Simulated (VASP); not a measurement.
Set up this calculation in VASP 6.6.1, as the native input.

```
Task                   : single point
Functional             : PBE
Potentials or basis    : VASP PAW PBE potentials, release 64 (Ti_sv, Al, B)
Cutoff                 : 500 eV
k mesh                 : 5 × 5 × 5
Occupations            : gaussian, width 0.2 eV
Spin                   : no spin polarisation
Dipole correction      : no
Further INCAR settings : ALGO = Normal; EDIFF = 1e-06; NBANDS = 33
```

The structure of Ti3AlB3 lies in POSCAR:

```
Ti3AlB3
1.0
   -2.2331302249      2.2331302249      4.4950705078
    2.2331302249     -2.2331302249      4.4950705078
    2.2331302249      2.2331302249     -4.4950705078
Ti Al B
3 1 3
Direct
    0.0583304163      0.0583304163      0.0000000000
    0.8113833739      0.3113833739      0.5000000000
    0.3113833739      0.8113833739      0.5000000000
    0.5774193190      0.5774193190      0.0000000000
    0.0632081614      0.5632081614      0.5000000000
    0.5632081614      0.0632081614      0.5000000000
    0.8225916940      0.8225916940      0.0000000000
```

The cell was generated, and may not be a known phase.

The input as run:

INCAR

```
SYSTEM = Ti3AlB3
  ALGO = Normal
  EDIFF = 1E-6
  ENCUT = 500
  GGA = PE
  GGA_COMPAT = .False.
  ISIF = 2
  ISMEAR = 0
  LASPH = .True.
  LCHARG = .False.
  LREAL = .False.
  LWAVE = .False.
  NBANDS = 33
  NELM = 120
  PREC = Accurate
  SIGMA = 0.2
```

KPOINTS

```
k-points
0
Gamma
  5 5 5
  0 0 0
```

Potentials or basis: VASP PAW PBE potentials, release 64 (Ti_sv, Al, B).

Launch:

```console
$ cat potpaw_PBE.64/Ti_sv/POTCAR potpaw_PBE.64/Al/POTCAR potpaw_PBE.64/B/POTCAR > POTCAR
$ mpirun -np 1 vasp_std > vasp.out
```

It gave:

The pressure is 0.2 GPa and the largest force is 0.034 eV/Å. The band gap on the k mesh is zero (bands 24 and 25 overlap by 0.61 eV).

Wall time 76 s on 1 thread of Intel Xeon 8481C (shared host), peak memory 0.26 GiB.
